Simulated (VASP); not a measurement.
A run of VASP 6.6.1 is set up as follows.

File INCAR:

```
SYSTEM = ZrO2
PREC     = Accurate       ! precision mode
ENCUT    = 520            ! plane-wave cutoff, eV
EDIFF    = 1E-8           ! SCF threshold, eV
ISMEAR   = -1             ! smearing method
SIGMA    = 0.02           ! smearing width, eV
LREAL    = .False.        ! projectors in reciprocal space
LASPH    = .True.         ! aspherical terms in the spheres
NELM     = 200            ! most SCF steps
ALGO     = Normal         ! electronic algorithm
ISIF     = 2              ! what is computed and relaxed
LWAVE    = .False.        ! write WAVECAR
LCHARG   = .False.        ! write CHGCAR
MAGMOM   = 0 0 0 0 0 0 0 0 0 0 0 0 0 0 0 0 0 0 ! initial moments
LORBIT   = 11             ! projections on sites
LSORBIT  = .True.         ! spin-orbit coupling
GGA_COMPAT= .False.      
LORBMOM  = .True.       
LMAXMIX  = 4              ! l up to which the mixer works
GGA      = PE             ! functional
LEFG     = .True.       
NBANDS   = 64             ! bands
KPAR     = 4
```

KPOINTS

```
Automatic mesh
0
Gamma
  8 8 6
  0 0 0
```

File POSCAR:

```
ZrO2
1.0
    3.5961000000      0.0000000000      0.0000000000
    0.0000000000      3.5961000000      0.0000000000
    0.0000000000      0.0000000000      5.1770000000
Zr O
2 4
Direct
    0.0000000000      0.0000000000      0.0000000000
    0.5000000000      0.5000000000      0.5000000000
    0.0000000000      0.5000000000      0.2011906784
    0.0000000000      0.5000000000      0.7011906784
    0.5000000000      0.0000000000      0.2988093216
    0.5000000000      0.0000000000      0.7988093216
```

Potentials or basis: VASP PAW PBE potentials, release 64 (Zr_sv, O).

Launch:

```bash
$ cat potpaw_PBE.64/Zr_sv/POTCAR potpaw_PBE.64/O/POTCAR > POTCAR
$ mpirun -np 4 vasp_ncl > vasp.out
```

**Question.** Estimate the net moment.

**Answer.** 0.00 μB per cell.

**Question.** Estimate the pressure.

**Answer.** 6.1 GPa.

Electric field gradients, principal values (V/Å²):
| atom | least | middle | greatest (by size) |
| --- | --- | --- | --- |
| 1 Zr | -26.084 | -26.084 | 52.168 |
| 2 Zr | -26.084 | -26.084 | 52.168 |
| 3 O | -4.395 | -5.711 | 10.107 |
| 4 O | -4.395 | -5.711 | 10.107 |
| 5 O | -4.395 | -5.711 | 10.107 |
| 6 O | -4.395 | -5.711 | 10.107 |

Caveat: the cell stands under pressure; without QUAD_EFG the Cq values of the log hold for a quadrupole moment of 1 mb, not for the nuclei.

Timing: the VASP run behind this (6 atoms in its input) took 2.8 min of wall time on 4 MPI ranks of Intel Xeon Platinum 8488C (Sapphire Rapids). The host was shared, so the time is rough.
